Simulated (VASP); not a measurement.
NaF: single point with PBE-based screened hybrid with 30 % exact exchange

NaF:

```
CELL_PARAMETERS angstrom
0.00000 2.32330 2.32330
2.32330 0.00000 2.32330
2.32330 2.32330 0.00000
ATOMIC_POSITIONS crystal
Na 0.00000 0.00000 0.00000
F 0.50000 0.50000 0.50000
```

- Program: VASP 6.6.1
- Task: single point
- Functional: PBE-based screened hybrid with 30 % exact exchange
- Potentials or basis: VASP PAW PBE potentials, release 64 (Na_pv, F)
- Cutoff: 520 eV
- k mesh: 6 × 6 × 6
- Occupations: gaussian, width 0.05 eV
- Spin: no spin polarisation
- Dipole correction: no
- Grid for exact exchange (PRECFOCK): Normal
- Share of exact exchange: 0.3
- Further INCAR settings: ALGO = Normal; EDIFF = 1e-06; NBANDS = 14
- Screening parameter: 0.20787 1/Å

| Item | Value |
| --- | --- |
| Pressure | -0.5 GPa |
| Band gap on the k mesh | 8.84 eV |

Levels at points of the mesh, in eV from the valence-band top:
```tsv
k point	band 4	band 5	band 6	band 7	band 8	band 9	band 10	band 11
(0.00, 0.00, 0.00)	-20.68	0.00	0.00	0.00	8.84	21.77	21.77	21.77
(0.50, 0.00, 0.00)	-19.95	-1.61	-0.27	-0.27	13.38	15.23	22.94	22.94
(0.50, 0.50, 0.00)	-20.73	-1.31	-0.43	-0.43	15.89	15.90	16.37	22.78
```

Run time: 25 min on 1 thread of AMD EPYC 9755 128-Core Processor (shared host), peak memory 0.2 GiB.

Caveat: the PAW data sets were made with another functional, which shifts forces and pressure a little.
